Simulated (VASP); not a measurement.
A run of VASP 6.6.1 is set up as follows.

File INCAR:

```
SYSTEM = NaB4
  PREC = Accurate
  ENCUT = 500
  EDIFF = 1E-7
  ISMEAR = 0
  SIGMA = 0.2
  LREAL = .False.
  LASPH = .True.
  NELM = 120
  ALGO = Normal
  ISIF = 3
  LWAVE = .False.
  LCHARG = .False.
  GGA = PE
  IBRION = 2
  NSW = 36
  EDIFFG = -0.08
  GGA_COMPAT = .False.
  NELMIN = 4
```

File KPOINTS:

```
regular mesh
0
Gamma
  6 5 3
  0 0 0
```

File POSCAR:

```
NaB4
1.0
    2.9121753900      0.0000000000      0.0000000000
    0.0000000000      3.0278211600      0.0000000000
    0.0000000000      0.0000000000      5.5577680500
Na B
1 4
Direct
    0.0000000000      0.5000000000      0.0000000000
    0.5000000000      0.5000000000      0.2135723000
    0.5000000000      0.5000000000      0.7864277000
    0.0000000000      0.5000000000      0.3665363400
    0.0000000000      0.5000000000      0.6334636600
```

Potentials or basis: VASP PAW PBE potentials, release 64 (Na_pv, B).

The run is started by

```sh
$ cat potpaw_PBE.64/Na_pv/POTCAR potpaw_PBE.64/B/POTCAR > POTCAR
$ mpirun -np 1 vasp_std > vasp.out
```

Task: Predict the relaxed cell.

Result: a = 3.149 Å, b = 2.660 Å, c = 7.094 Å, α = 90.00°, β = 90.00°, γ = 90.00°.

Task: Predict the band gap on the k mesh.

Result: Zero (an odd number of electrons rules out a gap without spin polarisation).

Task: What does it give for the space group after relaxing (to 0.1 Å)?

Result: Pmmm (No. 47).

Task: What does it give for the relaxed volume?

Result: 11.89 Å³/atom.

Final structure:
```yaml
crystal:
  lattice:
    - [3.14903, 0.00000, 0.00000]
    - [0.00000, 2.66025, 0.00000]
    - [0.00000, 0.00000, 7.09432]
  atoms:
    - { symbol: Na, position: [0.00000, 0.50000, 0.00000] }
    - { symbol: B, position: [0.50000, 0.50000, 0.32222] }
    - { symbol: B, position: [0.50000, 0.50000, 0.67778] }
    - { symbol: B, position: [0.00000, 0.50000, 0.37130] }
    - { symbol: B, position: [0.00000, 0.50000, 0.62870] }
```

Caveat: the k points lie up to 0.47 Å⁻¹ apart in the final cell, too coarse for converged energies and pressures of a metal; the volume moved by over 15 % at a fixed basis, so the end points are rough; an odd number of electrons without spin polarisation forces a metal; a magnetic or distorted state may lie lower.

Run time: the PBE cell relaxation behind this (5 atoms in its input) took 2.9 min (wall time) on one MPI rank of Intel Xeon 8259CL. The host was shared, so the time is rough.
